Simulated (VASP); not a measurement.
Input of a VASP 6.6.1 run:

Contents of INCAR:

```
SYSTEM = Pd
PREC = Accurate
ENCUT = 500
EDIFF = 1E-7
ISMEAR = 0
SIGMA = 0.1
LREAL = .False.
LASPH = .True.
NELM = 120
ALGO = Normal
ISIF = 3
LWAVE = .False.
LCHARG = .False.
GGA = PE
IBRION = 2
NSW = 100
EDIFFG = -0.002
GGA_COMPAT = .False.
NELMIN = 4
```

The input KPOINTS:

```
Automatic mesh
0
Gamma
  18 18 18
  0 0 0
```

The input POSCAR:

```
Pd
1.0
    0.0000000000      1.9738713468      1.9738713468
    1.9738713468      0.0000000000      1.9738713468
    1.9738713468      1.9738713468      0.0000000000
Pd
1
Direct
    0.0000000000      0.0000000000      0.0000000000
```

Potentials or basis: VASP PAW PBE potentials, release 64 (Pd).

Command:

```console
$ cat potpaw_PBE.64/Pd/POTCAR > POTCAR
$ mpirun -np 1 vasp_std > vasp.out
```

Task: Estimate the relaxed volume.

Result: 15.29 Å³/atom.

Task: Estimate the space group after relaxing (to 0.1 Å).

Result: Fm-3m (No. 225).

Task: Estimate the relaxed cell.

Result: a = 2.786 Å, b = 2.786 Å, c = 2.786 Å, α = 60.00°, β = 60.00°, γ = 60.00°.

Task: Estimate the band gap on the k mesh.

Result: Zero (bands 5 and 6 overlap by 1.49 eV).

The path:
```tsv
step	energy change (eV)	largest force (eV/Å)	pressure (GPa)	volume (Å³)
1	0.0000	0.0000	-0.94	15.38
2	0.0002	0.0000	1.27	15.18
3	-0.0003	0.0000	0.01	15.29
```

Run time: the PBE cell relaxation behind this needed 54 s of wall time on one MPI rank of Intel Xeon 8481C. The host was shared with other jobs.
